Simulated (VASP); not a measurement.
Wanted: the native input for a VASP 6.6.1 run.

```
Task                   : single point
Functional             : PBE
Potentials or basis    : VASP PAW PBE potentials, release 64 (Li_sv, Ge_d, N)
Cutoff                 : 750 eV
k mesh                 : 3 × 3 × 3
Occupations            : gaussian, width 0.15 eV
Spin                   : no spin polarisation
Dipole correction      : no
Further INCAR settings : ALGO = Normal; EDIFF = 1e-06; NBANDS = 27
```

The structure of Li4GeN2 lies in POSCAR:

```
Li4GeN2
1.0
    3.3839451170     -3.4185844956     -0.3893706227
    3.3839451170      3.4185844956     -0.3893706227
   -2.9576565248      0.0000000000      3.6362753626
Li Ge N
4 1 2
Direct
    0.0000000000      0.5000000000      0.5000000000
    0.5000000000      0.0000000000      0.5000000000
    0.5000000000      0.5000000000      0.5000000000
    0.0000000000      0.0000000000      0.5000000000
    0.0000000000      0.0000000000      0.0000000000
    0.0000000000      0.5000000000      0.0000000000
    0.5000000000      0.0000000000      0.0000000000
```

The cell was generated, and may not be a known phase.

These files were run (other wordings do the same):

INCAR

```
ALGO = Normal
EDIFF = 1E-6
ENCUT = 750
GGA = PE
GGA_COMPAT = False
ISIF = 2
ISMEAR = 0
LASPH = True
LCHARG = False
LREAL = False
LWAVE = False
NBANDS = 27
NELM = 120
PREC = Accurate
SIGMA = 0.15
```

KPOINTS

```
k-points
0
Gamma
  3 3 3
```

Potentials or basis: VASP PAW PBE potentials, release 64 (Li_sv, Ge_d, N).

Command:

```console
$ cat potpaw_PBE.64/Li_sv/POTCAR potpaw_PBE.64/Ge_d/POTCAR potpaw_PBE.64/N/POTCAR > POTCAR
$ mpirun -np 1 vasp_std > vasp.out
```

Results of the run:

The pressure is -0.1 GPa and the band gap on the k mesh is zero (bands 18 and 19 overlap by 0.03 eV).

Caveat: the k points lie up to 0.54 Å⁻¹ apart.

It took 78 s on 1 thread of Intel Xeon 8481C, on a shared host, peak memory 0.31 GiB.
